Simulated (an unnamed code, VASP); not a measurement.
Zn3CdPt in VASP and in the unnamed code

```xyz
5
Lattice="4.3583 0.0000 0.0000 0.0000 4.3583 0.0000 0.0000 0.0000 4.3583" Properties=species:S:1:pos:R:3 pbc="T T T"
Zn    2.1791    2.1791    0.0000
Zn    0.0000    2.1791    2.1791
Zn    2.1791    0.0000    2.1791
Cd    0.0000    0.0000    0.0000
Pt    2.1791    2.1791    2.1791
```

Change from the starting cell: species swapped into the Tb3InN type (Pm-3m, No. 221).

Alike in both runs: task relaxation of cell and atoms; functional PBE; k mesh 4 × 4 × 4; occupations gaussian, width 0.1 eV; no spin polarisation.

```csv
,VASP,unnamed code
version,VASP 6.6.1,unnamed code
potentials or method,"VASP PAW PBE potentials, release 64 (Zn, Cd, Pt), cutoff 600 eV","scalar-relativistic, plane waves, PAW"
valence electrons in the cell,58,74
```

```tsv
	VASP	unnamed code	unnamed code less VASP
gap on the k mesh at the Fermi level, each at its own relaxed structure (eV)	none	none	-
relaxed volume (Å³/atom)	23.04	22.76	-0.285
relaxed cell length with the largest relative difference (Å)	4.866	4.846	-0.0201
```

A gap of «none» marks a metal or a gap that the smearing closes. VASP's potentials hold 58 valence electrons a cell and the unnamed code's 74, so a difference there can come from the potentials and not from the codes.

The k mesh is coarse, so the values compare programs but aren't converged. Neither program's run includes spin-orbit coupling. Noted on VASP's run: the volume moved by over 15 %.

Time and hardware:

|  | VASP | unnamed code |
| --- | --- | --- |
| wall time | not given | 26 s |
| run on | 1 core | 1 thread |
| processor | AMD EPYC 9R45 (Zen 5) | Arm Neoverse V1 |
| launch command | `mpirun -np 1 vasp_std > vasp.out` | `dft run input.yaml --threads 1 --pin off --max-ram 2048MiB --backend cpu --events-out ev --progress --plain --runs-dir out` |

Each run was timed once on a shared host, so it is rough. The unnamed code's time covers its whole relaxation, of 8 steps. The unnamed code was a development build. These times show the scale of the cost.
